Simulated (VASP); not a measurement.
# AlGaAs2: single point with PBE

AlGaAs2:

```
Al As Ga
1.0
     8.23155    0.00000    0.00000
     0.00000    8.23155    0.00000
     0.00000    0.00000    5.80368
Al As Ga
4 8 4
Direct
  0.99052 0.99438 0.01544
  0.99651 0.47414 0.99909
  0.50408 0.01787 0.99987
  0.51722 0.49453 0.99446
  0.01667 0.23160 0.25917
  0.23280 0.01601 0.75585
  0.98890 0.74268 0.25866
  0.24915 0.48881 0.74926
  0.49048 0.26186 0.24727
  0.77629 0.00188 0.73245
  0.49526 0.74230 0.25076
  0.76169 0.50994 0.73712
  0.25359 0.25480 0.49835
  0.26460 0.77011 0.46364
  0.74598 0.24708 0.51015
  0.74521 0.74914 0.50003
```

```yaml
Program: VASP 6.6.1
Task: single point
Functional: PBE
Potentials_or_basis: VASP PAW PBE potentials, release 64 (Al, As, Ga_d)
Cutoff: 520 eV
k_mesh: 2 × 2 × 2
Occupations: fermi-dirac, width 0.086 eV
Spin: no spin polarisation
Dipole_correction: no
Further_INCAR_settings: LREAL = Auto; ALGO = Normal; EDIFF = 1e-06; NBANDS = 66
```

```
Pressure               : -1.2 GPa
Largest force          : 2.996 eV/Å
Band gap on the k mesh : 0.35 eV
```

Forces in eV/Å, atoms in the order of the input:
```
Al   0.550 -0.437  0.003
Al   0.621  0.673  0.257
Al  -0.062 -0.791 -0.589
Al  -0.827  0.428 -0.611
As  -1.512  0.727 -0.252
As   1.322 -0.934 -0.127
As   0.694 -0.443 -0.899
As   0.472  1.259  0.194
As   1.140 -0.619  0.349
As  -1.740 -0.243  0.875
As   1.718  0.654 -1.425
As  -0.400 -1.014  0.754
Ga   0.009 -0.077  0.552
Ga  -2.152 -0.263  2.067
Ga   0.259  0.563 -0.875
Ga  -0.093  0.517 -0.273
```

Stress tensor (GPa, compression positive):
```
-1.15  0.06 -0.35
 0.06 -0.92 -0.24
-0.35 -0.24 -1.51
```

Levels at points of the mesh, in eV from the valence-band top:
| k point | band 49 | band 50 | band 51 | band 52 | band 53 | band 54 | band 55 | band 56 |
| --- | --- | --- | --- | --- | --- | --- | --- | --- |
| (0.00, 0.00, 0.00) | -0.92 | -0.18 | -0.12 | 0.00 | 0.35 | 1.18 | 1.29 | 1.35 |
| (0.50, 0.00, 0.00) | -1.32 | -1.02 | -0.63 | -0.03 | 1.46 | 2.01 | 2.15 | 2.24 |
| (0.00, 0.50, 0.00) | -1.17 | -1.07 | -0.45 | -0.25 | 1.50 | 1.66 | 2.13 | 2.16 |
| (0.50, 0.50, 0.00) | -1.38 | -1.31 | -1.20 | -0.97 | 1.75 | 1.90 | 1.95 | 2.33 |
| (0.00, 0.00, 0.50) | -0.97 | -0.88 | -0.76 | -0.52 | 0.59 | 0.73 | 1.33 | 1.50 |
| (0.50, 0.00, 0.50) | -1.38 | -1.26 | -1.16 | -0.66 | 1.61 | 2.09 | 2.21 | 2.38 |
| (0.00, 0.50, 0.50) | -1.21 | -1.18 | -1.06 | -0.96 | 1.64 | 1.86 | 2.34 | 2.47 |
| (0.50, 0.50, 0.50) | -1.00 | -0.95 | -0.82 | -0.59 | 2.14 | 2.24 | 2.41 | 2.53 |

Run time: 4.6 min on 1 thread of Intel(R) Xeon(R) Platinum 8259CL CPU @ 2.50GHz (Skylake/Cascade Lake), on a shared host, peak memory 0.5 GiB.

Caveat: the k points lie up to 0.54 Å⁻¹ apart; the atoms stand as in a frame of molecular dynamics; forces of over 1 eV/Å act on the atoms, so gaps and moduli don't describe the material at rest. A k mesh can miss the band edges.
